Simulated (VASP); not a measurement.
Here is a VASP 6.6.1 calculation.

The input INCAR:

```
SYSTEM = CsAs2
ALGO = Normal ; EDIFF = 1E-6
ENCUT = 500 ; GGA = PE
GGA_COMPAT = .False. ; ISIF = 2
ISMEAR = 0 ; LASPH = .True.
LCHARG = .False. ; LREAL = .False.
LWAVE = .False. ; NBANDS = 16
NELM = 120 ; PREC = Accurate
SIGMA = 0.1
```

Contents of KPOINTS:

```
k-points
0
Gamma
  4 4 4
  0 0 0
```

POSCAR

```
CsAs2
1.0
    0.0000000000      3.6499245900      3.6499245900
    3.6499245900      0.0000000000      3.6499245900
    3.6499245900      3.6499245900      0.0000000000
Cs As
1 2
Direct
    0.0000000000      0.0000000000      0.0000000000
    0.2500000000      0.2500000000      0.2500000000
    0.7500000000      0.7500000000      0.7500000000
```

Potentials or basis: VASP PAW PBE potentials, release 64 (Cs_sv, As).

Command:

```sh
$ cat potpaw_PBE.64/Cs_sv/POTCAR potpaw_PBE.64/As/POTCAR > POTCAR
$ mpirun -np 1 vasp_std > vasp.out
```

Predict the band gap on the k mesh.

zero (an odd number of electrons rules out a gap without spin polarisation).

Predict the pressure.

3.7 GPa.

Caveat: the k points lie up to 0.37 Å⁻¹ apart, too coarse for converged energies and pressures of a metal; spin-orbit coupling is left out, which moves the levels of the heavy elements; an odd number of electrons without spin polarisation forces a metal; a magnetic or distorted state may lie lower.

The PBE single point behind this (3 atoms in its input) took 17 s on one MPI rank of Intel Xeon 8481C. The host was shared with other jobs.
